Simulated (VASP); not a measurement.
Te2W, 3 atoms in the cell. The cell holds a slab with vacuum, 3 atoms: a = 3.587 Å, b = 3.587 Å, c = 24.534 Å, α = 90.00°, β = 90.00°, γ = 120.00°. 

* Program: VASP 6.6.1
* Task: single point
* Functional: PBE
* Dispersion: D3(BJ)
* Potentials or basis: VASP PAW PBE potentials, release 64 (W_sv, Te)
* Cutoff: 400 eV
* k mesh: 9 × 9 × 1
* Occupations: gaussian, width 0.05 eV
* Spin: no spin polarisation
* Dipole correction: yes
* Further INCAR settings: ALGO = Normal; EDIFF = 1e-06; NBANDS = 20; NELMDL = -8

Potentials or basis: VASP PAW PBE potentials, release 64 (W_sv, Te).

Run with:

```sh
$ cat potpaw_PBE.64/W_sv/POTCAR potpaw_PBE.64/Te/POTCAR > POTCAR
$ mpirun -np 1 vasp_std > vasp.out
```

Hardware: 1 thread of Intel(R) Xeon(R) Processor (Emerald Rapids), with other jobs on the host.

Problem. How long does it take, and how much memory?

Solution. Wall time 2.1 min on 1 thread of Intel(R) Xeon(R) Processor (Emerald Rapids), on a shared host, peak memory 0.29 GiB. Counts: scf iterations 25, k points 12.
